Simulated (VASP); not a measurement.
A run of VASP 6.6.1 is set up as follows.

INCAR

```
SYSTEM = B17N16
PREC = Accurate
ENCUT = 520
EDIFF = 1E-7
ISMEAR = -1
SIGMA = 0.05
LREAL = Auto
LASPH = .TRUE.
NELM = 150
ALGO = Normal
ISIF = 2
LWAVE = .FALSE.
LCHARG = .TRUE.
ISPIN = 2
MAGMOM = 0 0 0 0 0 0 0 0 0.06 0 0 0 0 0 0 0 0.18 0 0 0 0 0 0 0 0 0 0 0 0 0 0 0 0
LORBIT = 11
GGA = PS
LELF = .TRUE.
LVHAR = .TRUE.
NBANDS = 92
```

File KPOINTS:

```
regular mesh
0
G
  1 1 1
  0 0 0
```

POSCAR

```
B17N16
1.0
   10.0400000000      0.0000000000      0.0000000000
   -5.0200000000      8.6948950000      0.0000000000
    0.0000000000      0.0000000000     11.0000000000
B N
17 16
Direct
   -0.0000771174      0.0027778369      0.0869820909
   -0.0002713102      0.2526033954      0.0847859091
   -0.0012557926      0.5018059448      0.0848785455
   -0.0008155310      0.7523458305      0.0897532727
    0.2509712926      0.0042684817      0.0929120000
    0.2499491006      0.2525936196      0.0848371818
    0.2494187165      0.5017629310      0.0849330000
    0.2447508083      0.7491171544      0.0931955455
    0.5034766621      0.0099184637      0.1243470909
    0.4995811422      0.2529262286      0.0906100909
    0.5001208567      0.5018112352      0.0849641818
    0.5014146127      0.7491120939      0.0933567273
    0.7503741693      0.0042883784      0.0928270000
    0.7504022615      0.2529158777      0.0905860000
    0.7496507399      0.5022640296      0.0883122727
    0.7502065542      0.7523573315      0.0897479091
    0.4377154801      0.8779283706      0.2484020000
    0.1663168224      0.0859366329      0.0862464545
    0.1664860034      0.3358979033      0.0842798182
    0.1656338163      0.5849692262      0.0850665455
    0.1664975409      0.8357865161      0.0937183636
    0.4158427345      0.0880705287      0.0979686364
    0.4164203809      0.3362282121      0.0844156364
    0.4163887325      0.5849623256      0.0851454545
    0.4145149904      0.8320279888      0.1070863636
    0.6692765957      0.0880615580      0.0979690909
    0.6667266077      0.3363880760      0.0909284545
    0.6666593809      0.5861225466      0.0874444545
    0.6663497050      0.8358061828      0.0936732727
    0.9166873704      0.0859452587      0.0861714545
    0.9168663556      0.3362201614      0.0843579091
    0.9165095448      0.5861101255      0.0873818182
    0.9164637990      0.8358797892      0.0890793636
```

Potentials or basis: VASP PAW PBE potentials, release 64 (B, N).

Run with:

```console
$ cat potpaw_PBE.64/B/POTCAR potpaw_PBE.64/N/POTCAR > POTCAR
$ mpirun -np 1 vasp_gam > vasp.out
```

Q: Predict the site moments.

A: B +0.00, -0.00, +0.12, +0.30 (each value once); N -0.00, +0.00, +0.01, +0.03 (each value once) μB.

Q: Estimate the largest force.

A: 0.032 eV/Å.

Forces on the atoms (eV/Å):
```
B   -0.001  0.000 -0.009
B    0.009  0.000 -0.006
B    0.005  0.005 -0.001
B    0.009  0.009 -0.005
B    0.001  0.002  0.003
B   -0.011  0.002 -0.006
B   -0.003 -0.003  0.013
B   -0.008 -0.008  0.004
B    0.001 -0.013  0.003
B    0.010  0.005  0.002
B   -0.004  0.005 -0.004
B    0.004 -0.006 -0.013
B   -0.006  0.000  0.009
B   -0.010  0.007  0.003
B    0.004 -0.001 -0.003
B   -0.005  0.008 -0.004
B   -0.002  0.015  0.026
N   -0.002  0.000  0.001
N    0.000 -0.012 -0.003
N   -0.007 -0.001 -0.007
N    0.002  0.007 -0.007
N    0.001 -0.007  0.002
N    0.006  0.000  0.003
N    0.010  0.004 -0.001
N    0.009 -0.025 -0.019
N   -0.001 -0.005 -0.005
N   -0.002  0.014  0.002
N    0.002 -0.003  0.003
N   -0.006  0.003 -0.001
N    0.005  0.000  0.000
N   -0.005  0.001  0.003
N   -0.006 -0.002  0.004
N    0.000  0.000  0.011
```

Caveat: the k points lie up to 0.72 Å⁻¹ apart; the PAW data sets were made with another functional, which shifts forces and pressure a little.

Run time: the PBEsol single point behind this (33 atoms in its input) took 7.2 min on one MPI rank of AMD EPYC 9R45 (Zen 5). The host was shared, so the time is rough.
